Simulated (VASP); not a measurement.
# Al3Fe (Im-3m) in VASP: single point with PBE

Aim: the single point of Al3Fe with PBE.

All numbers are computed with VASP 6.6.1; they aren't measurements. Logs are shortened: lines on timing, memory, paths and dates and some standing lists are left out, and cuts for length are marked.

**1. The cell of the first run**

It takes space group Im-3m (No. 229, cubic). The conventional cell has a = 4.972 Å, b = 4.972 Å, c = 4.972 Å, α = 90.00°, β = 90.00°, γ = 90.00°. Al (site symmetry 4/mmm) has 4 Al at 2.49 Å and 2 Fe at 2.49 Å within 3.3 Å. Fe (site symmetry m-3m) has 6 Al at 2.49 Å within 3.3 Å.

The cell was generated, and may not be a known phase.

**2. Single point, PBE, collinear spin, ferromagnetic start**

INCAR reads:

```
PREC = Accurate ; ENCUT = 520
EDIFF = 1E-7 ; ISMEAR = 0
SIGMA = 0.1 ; LREAL = F
LASPH = T ; NELM = 150
ALGO = Normal ; ISIF = 2
LWAVE = F ; LCHARG = F
ISPIN = 2 ; MAGMOM = 0 0 0 4
LORBIT = 11 ; LMAXMIX = 4
GGA = PE ; NBANDS = 20
```

KPOINTS reads:

```
Automatic mesh
0
Gamma
  6 6 6
```

POSCAR reads:

```
Al3Fe
1.0
   -2.4858373700      2.4858373700      2.4858373700
    2.4858373700     -2.4858373700      2.4858373700
    2.4858373700      2.4858373700     -2.4858373700
Al Fe
3 1
Direct
    0.0000000000      0.5000000000      0.5000000000
    0.5000000000      0.0000000000      0.5000000000
    0.5000000000      0.5000000000      0.0000000000
    0.0000000000      0.0000000000      0.0000000000
```

Potentials or basis: VASP PAW PBE potentials, release 64 (Al, Fe).

The run is started by

```sh
> cat potpaw_PBE.64/Al/POTCAR potpaw_PBE.64/Fe/POTCAR > POTCAR
> mpirun -np 1 vasp_std > vasp.out
```

OUTCAR:

```text
PREC = Accurate
   ENCUT = 520
   EDIFF = 1E-7
   ISMEAR = 0
   LREAL = F
   LASPH = T
   NELM = 150
   ISIF = 2
   ISPIN = 2
   LORBIT = 11
   GGA = PE

 ion  position               nearest neighbor table
   1  0.000  0.500  0.500-   2 2.49   3 2.49   4 2.49   4 2.49   3 2.49   2 2.49
   2  0.500  0.000  0.500-   1 2.49   3 2.49   4 2.49   3 2.49   4 2.49   1 2.49
   3  0.500  0.500  0.000-   1 2.49   2 2.49   4 2.49   2 2.49   1 2.49   4 2.49
   4  0.000  0.000  0.000-   1 2.49   2 2.49   3 2.49   1 2.49   2 2.49   3 2.49

  LATTYP: Found a body centered cubic cell.
 ALAT       =     4.9716747400

  Lattice vectors:

 A1 = (  -2.4858373700,   2.4858373700,   2.4858373700)
 A2 = (   2.4858373700,  -2.4858373700,   2.4858373700)
 A3 = (   2.4858373700,   2.4858373700,  -2.4858373700)

Analysis of symmetry for initial positions (statically):
=====================================================================
 Subroutine PRICEL returns:
 Original cell was already a primitive cell.

 Routine SETGRP: Setting up the symmetry group for a
 body centered cubic supercell.

 Subroutine GETGRP returns: Found 48 space group operations
 (whereof 48 operations were pure point group operations)
 out of a pool of 48 trial point group operations.

The static configuration has the point symmetry O_h .

Analysis of symmetry for dynamics (positions and initial velocities):
=====================================================================
 Subroutine PRICEL returns:
 Original cell was already a primitive cell.

 Routine SETGRP: Setting up the symmetry group for a
 body centered cubic supercell.

 Subroutine GETGRP returns: Found 48 space group operations
 (whereof 48 operations were pure point group operations)
 out of a pool of 48 trial point group operations.

The dynamic configuration has the point symmetry O_h .

Analysis of structural, dynamic, and magnetic symmetry:
=====================================================================
 Subroutine PRICEL returns:
 Original cell was already a primitive cell.

 Routine SETGRP: Setting up the symmetry group for a
 body centered cubic supercell.

 Subroutine GETGRP returns: Found 48 space group operations
 (whereof 48 operations were pure point group operations)
 out of a pool of 48 trial point group operations.

The overall configuration has the point symmetry O_h .

 Subroutine INISYM returns: Found 48 space group operations
 (whereof 48 operations are pure point group operations),
 and found     1 'primitive' translations

----------------------------------------------------------------------------------------

                                     Primitive cell

  volume of cell :      61.4438

  direct lattice vectors                    reciprocal lattice vectors
    -2.485837370  2.485837370  2.485837370     0.000000000  0.201139466  0.201139466
     2.485837370 -2.485837370  2.485837370     0.201139466  0.000000000  0.201139466
     2.485837370  2.485837370 -2.485837370     0.201139466  0.201139466  0.000000000

  length of vectors
     4.305596624  4.305596624  4.305596624     0.284454160  0.284454160  0.284454160

  position of ions in fractional coordinates (direct lattice)
     0.000000000  0.500000000  0.500000000
     0.500000000  0.000000000  0.500000000
     0.500000000  0.500000000  0.000000000
     0.000000000  0.000000000  0.000000000

  ion indices of the primitive-cell ions
   primitive index   ion index
                 1           1
                 2           2
                 3           3
                 4           4

----------------------------------------------------------------------------------------

 KPOINTS: Automatic mesh

Automatic generation of k-mesh.
 Grid dimensions read from file:
 generate k-points for:    6    6    6

 Generating k-lattice:

  Cartesian coordinates                     Fractional coordinates (reciprocal lattice)
     0.000000000  0.033523244  0.033523244     0.166666667  0.000000000  0.000000000
     0.033523244  0.000000000  0.033523244     0.000000000  0.166666667  0.000000000
     0.033523244  0.033523244  0.000000000     0.000000000  0.000000000  0.166666667

  Length of vectors
     0.047409027  0.047409027  0.047409027

  Shift w.r.t. Gamma in fractional coordinates (k-lattice)
     0.000000000  0.000000000  0.000000000

 Subroutine IBZKPT returns following result:
 ===========================================

 Found     16 irreducible k-points:

 Following reciprocal coordinates:
            Coordinates               Weight
  0.000000  0.000000  0.000000      1.000000
  0.166667  0.000000  0.000000     12.000000
  0.333333  0.000000  0.000000     12.000000
  0.500000  0.000000  0.000000      6.000000
  0.166667  0.166667  0.000000     24.000000
  0.333333  0.166667  0.000000     48.000000
[... 8 lines left out ...]
  0.500000  0.500000  0.333333     12.000000
  0.500000  0.500000  0.500000      1.000000
   k-points           NKPTS =     16   k-points in BZ     NKDIM =     16   number of bands    NBANDS=     20
   number of dos      NEDOS =    301   number of ions     NIONS =      4
   total plane-waves  NPLWV =  32768
   dimension x,y,z NGX =    32 NGY =   32 NGZ =   32
   dimension x,y,z NGXF=    64 NGYF=   64 NGZF=   64
   ions per type =               3   1
   NGX,Y,Z   is equivalent  to a cutoff of  12.36, 12.36, 12.36 a.u.
   NGXF,Y,Z  is equivalent  to a cutoff of  24.71, 24.71, 24.71 a.u.
 SYSTEM =  unknown system
   PREC   = accura    normal or accurate (medium, high low for compatibility)
   ISTART =      0    job   : 0-new  1-cont  2-samecut
   ICHARG =      2    charge: 1-file 2-atom 10-const
   ISPIN  =      2    spin polarized calculation?
   LNONCOLLINEAR =      F non collinear calculations
   LSORBIT =      F    spin-orbit coupling
   LASPH  =      T    aspherical Exc in radial PAW
   ENCUT  =  520.0 eV  38.22 Ry    6.18 a.u.   8.01  8.01  8.01*2*pi/ulx,y,z
   NELM   =    150;   NELMIN=  2; NELMDL= -5     # of ELM steps
   EDIFF  = 0.1E-06   stopping-criterion for ELM
   LREAL  =      F    real-space projection
   EDIFFG = 0.1E-05   stopping-criterion for IOM
   NSW    =      0    number of steps for IOM
   IBRION =     -1    ionic relax: 0-MD 1-quasi-New 2-CG
   NFREE  =      0    steps in history (QN), initial steepest desc. (CG)
   ISIF   =      2    stress and relaxation
   ISYM   =      2    0-nonsym 1-usesym 2-fastsym
   POTIM  = 0.5000    time-step for ionic-motion
   TEBEG  =    0.0;   TEEND  =   0.0 temperature during run
   PSTRESS=    0.0 pullay stress
   NELECT =      17.0000    total number of electrons
   NUPDOWN=      -1.0000    fix difference up-down
   EMIN   =  10.00;   EMAX   =-10.00  energy-range for DOS
   EFERMI =   0.00;   METHOD = LEGACY
   ISMEAR =     0;   SIGMA  =   0.10  broadening in eV -4-tet -1-fermi 0-gaus
   EFERMI_NEDOS =   21; number of points for ismear=-14 and -15
   IALGO  =     38    algorithm
   IMIX   =      4    mixing-type and parameters
     AMIX     =   0.40;   BMIX     =  1.00
     AMIX_MAG =   1.60;   BMIX_MAG =  1.00
  volume/ion in A,a.u.               =      15.36       103.66
  Fermi-wavevector in a.u.,A,eV,Ry     =   1.066756  2.015877 15.483000  1.137968
  Thomas-Fermi vector in A             =   2.202351
   LORBIT       =     11    0 simple, 1 ext, 2 COOP (PROOUT), +10 PAW based schemes
   GGA     = PE    functional components
   LHFCALC =     F    Hartree Fock is set to
   AEXX    =    0.0000 exact exchange contribution
   IVDW    =     0    specifies the selected vdW correction
   LEPSILON=     F    determine dielectric tensor
   LRPA    =     F    only Hartree local field effects (RPA)
 spin polarized calculation
 Gauss-broadening in eV      SIGMA  =   0.10
  energy-cutoff  :      520.00
  volume of cell :       61.44
 maximum number of plane-waves:      1686
   NGX = 15   NGY = 15   NGZ = 15

 number of electron      17.0000005 magnetization       2.0661956

 Free energy of the ion-electron system (eV)
  ---------------------------------------------------
  ext. energy  EPLUGINS =         0.00000000
  ---------------------------------------------------
  free energy    TOTEN  =       -16.72952323 eV

  energy without entropy =      -16.70142259  energy(sigma->0) =      -16.71547291

 E-fermi :   7.1905     XC(G=0): -10.6550

 val. band max:        7.1897590640   @ k =   0.5000   0.5000   0.3333
 cond. band min:       7.1969004806   @ k =   0.1667   0.1667   0.0000
 fundamental gap:      0.0071414166
 Fermi energy:         7.1904993417

 spin component 1

 k-point     1 :       0.0000    0.0000    0.0000
  band No.  band energies     occupation
      1      -3.2713      1.00000
      2       4.4997      1.00000
      3       4.4997      1.00000
      4       4.4997      1.00000
      5       4.5163      1.00000
      6       4.5163      1.00000
[... 12 lines left out ...]
     19      18.8268      0.00000
[... 328 lines left out ...]
      3       2.8032      1.00000
      4       2.8032      1.00000
      5       2.8032      1.00000
      6       4.2151      1.00000
[... 12 lines left out ...]
     19      18.9617      0.00000
     20      20.5145      0.00000
 Fermi energy:         7.1904993417

 spin component 2

 k-point     1 :       0.0000    0.0000    0.0000
  band No.  band energies     occupation
      1      -3.2652      1.00000
      2       5.5883      1.00000
      3       5.5885      1.00000
      4       6.1862      1.00000
      5       6.1863      1.00000
      6       6.1864      1.00000
[... 12 lines left out ...]
     19      19.0083      0.00000
[... 329 lines left out ...]
      4       2.7831      1.00000
      5       2.7831      1.00000
      6       4.4610      1.00000
[... 12 lines left out ...]
     19      19.0366      0.00000
     20      20.7979      0.00000

------------------------ aborting loop because EDIFF is reached ----------------------------------------

  FORCE on cell =-STRESS in cart. coord.  units (eV):
  Direction    XX          YY          ZZ          XY          YZ          ZX
  --------------------------------------------------------------------------------------
  -------------------------------------------------------------------------------------
  Total        5.5277757      5.5277757      5.5277757     -0.0000000     -0.0000000     -0.0000000
  in kB      144.1394527    144.1394527    144.1394527     -0.0000000     -0.0000000     -0.0000000
  external PRESSURE =     144.1394527 kB  Pullay stress =       0.0000000 kB

 VOLUME and BASIS-vectors are now :
 -----------------------------------------------------------------------------
  energy-cutoff  :      520.00
  volume of cell :       61.44
      direct lattice vectors                 reciprocal lattice vectors
    -2.485837370  2.485837370  2.485837370     0.000000000  0.201139466  0.201139466
     2.485837370 -2.485837370  2.485837370     0.201139466  0.000000000  0.201139466
     2.485837370  2.485837370 -2.485837370     0.201139466  0.201139466  0.000000000

 POSITION                                       TOTAL-FORCE (eV/Angst)
 -----------------------------------------------------------------------------------
      2.48584      0.00000      0.00000        -0.000000      0.000000     -0.000000
      0.00000      2.48584      0.00000        -0.000000     -0.000000     -0.000000
      0.00000      0.00000      2.48584         0.000000      0.000000      0.000000
      0.00000      0.00000      0.00000         0.000000     -0.000000      0.000000
 -----------------------------------------------------------------------------------
    total drift:                               -0.000000      0.000000      0.000000

  FREE ENERGIE OF THE ION-ELECTRON SYSTEM (eV)
  ---------------------------------------------------
  free  energy   TOTEN  =       -16.7295232329 eV

  energy  without entropy=      -16.7014225889  energy(sigma->0) =      -16.71547291

 total charge

# of ion       s       p       d       tot
------------------------------------------
    1        0.485   0.382   0.000   0.868
    2        0.485   0.382   0.000   0.868
    3        0.485   0.382   0.000   0.868
    4        0.467   0.367   6.327   7.160
--------------------------------------------------
tot          1.922   1.514   6.327   9.763

 magnetization (x)

# of ion       s       p       d       tot
------------------------------------------
    1       -0.000  -0.008   0.000  -0.008
    2       -0.000  -0.008   0.000  -0.008
    3       -0.000  -0.008   0.000  -0.008
    4        0.003   0.014   2.135   2.151
--------------------------------------------------
tot          0.002  -0.010   2.135   2.126
```

It took 24 s on 1 thread of Intel Xeon 6975P-C (Granite Rapids), shared host; peak memory 0.21 GiB.

Results:

- Free energy: -16.7295 eV
- Pressure: 14.4 GPa
- Net moment: 2.07 μB per cell
- Site moments: Al -0.01; Fe +2.15 μB
- Valence electrons inside the program's atomic spheres: Al 0.87; Fe 7.16

Caveat: the cell stands under pressure.
